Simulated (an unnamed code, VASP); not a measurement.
## Two plane-wave programs on Na2B5

INCAR

```
SYSTEM = Na2B5
PREC = Accurate
ENCUT = 600
EDIFF = 1E-6
ISMEAR = 0
SIGMA = 0.1
LREAL = .FALSE.
LASPH = .TRUE.
NELM = 100
ALGO = Normal
ISIF = 3
LWAVE = .FALSE.
LCHARG = .FALSE.
GGA = PE
IBRION = 2
NSW = 90
EDIFFG = -0.04
```

Contents of KPOINTS:

```
Automatic mesh
0
G
  4 4 4
  0 0 0
```

POSCAR

```
Na2B5
1.0
    3.8894688500      0.0000000000      0.0000000000
    0.0000000000      3.8894688500      0.0000000000
    0.0000000000      0.0000000000      4.9471092000
Na B
2 5
Direct
    0.5000000000      0.5000000000      0.2458123100
    0.5000000000      0.5000000000      0.7541876900
    0.3534075000      0.0000000000      0.0000000000
    0.6465925000      0.0000000000      0.0000000000
    0.0000000000      0.3534075000      0.0000000000
    0.0000000000      0.6465925000      0.0000000000
    0.0000000000      0.0000000000      0.0000000000
```

Input for the unnamed code:

```yaml
crystal:
  lattice:
    - [3.88946885, 0.0, 0.0]
    - [0.0, 3.88946885, 0.0]
    - [0.0, 0.0, 4.9471092]
  atoms:
    - { symbol: Na, position: [0.5, 0.5, 0.24581231] }
    - { symbol: Na, position: [0.5, 0.5, 0.75418769] }
    - { symbol: B, position: [0.3534075, 0.0, 0.0] }
    - { symbol: B, position: [0.6465925, 0.0, 0.0] }
    - { symbol: B, position: [0.0, 0.3534075, 0.0] }
    - { symbol: B, position: [0.0, 0.6465925, 0.0] }
    - { symbol: B, position: [0.0, 0.0, 0.0] }
basis:
  ecutwfc: 420
kpoints:
  mp_grid: { grid: [4, 4, 4] }
hamiltonian:
  xc: pbe
scf:
  occupations: { method: gaussian, width: 0.1 }
  lower_state_search: "off"
output:
  forces: true
  stress: true
  eigenvalues: true
relax:
  adjacent_minimum: "off"
  f_tol: 0.04
  max_steps: 70
  cell: { stress_tol: 0.4 }
```

Alike in both runs: task relaxation of cell and atoms; functional PBE; k mesh 4 × 4 × 4; occupations gaussian, width 0.1 eV; no spin polarisation.

|  | VASP | unnamed code |
| --- | --- | --- |
| version | VASP 6.6.1 | unnamed code |
| potentials or method | VASP PAW PBE potentials, release 64 (Na_pv, B), cutoff 600 eV | scalar-relativistic, plane waves, PAW |
| valence electrons in the cell | 29 | 33 |

|  | VASP | unnamed code | unnamed code less VASP |
| --- | --- | --- | --- |
| gap on the k mesh at the Fermi level, each at its own relaxed structure (eV) | none | none | - |
| relaxed volume (Å³/atom) | 21.50 | 22.75 | +1.249 |
| relaxed length of the cell vector where the two differ most in proportion (Å) | 6.982 | 7.366 | +0.3839 |

A gap of «none» marks a metal or a gap that the smearing closes. One of these differences is far larger than is usual between the two programs; its cause wasn't traced. VASP's potentials hold 29 valence electrons a cell and the unnamed code's 33, so a difference there can come from the potentials and not from the codes.

The k mesh is coarse, so the values compare programs but aren't converged. Noted on VASP's run: the volume moved by over 15 %.

Cost of the runs:

|  | unnamed code | VASP |
| --- | --- | --- |
| wall time | 43 s | not given |
| run on | 1 thread | 1 core |
| processor | Intel Xeon Platinum 8488C (Sapphire Rapids) | Intel Xeon 6975P-C (Granite Rapids) |
| launch command | `dft run input.yaml --threads 1 --pin off --max-ram 2048MiB --backend cpu --events-out ev --progress --plain --runs-dir out` | `mpirun -np 1 vasp_std > vasp.out` |

Each time is that of a single run on a host shared with other jobs, which can slow it. The unnamed code's time covers its whole relaxation, of 17 steps. The unnamed code was a development build. These times show the scale of the cost.
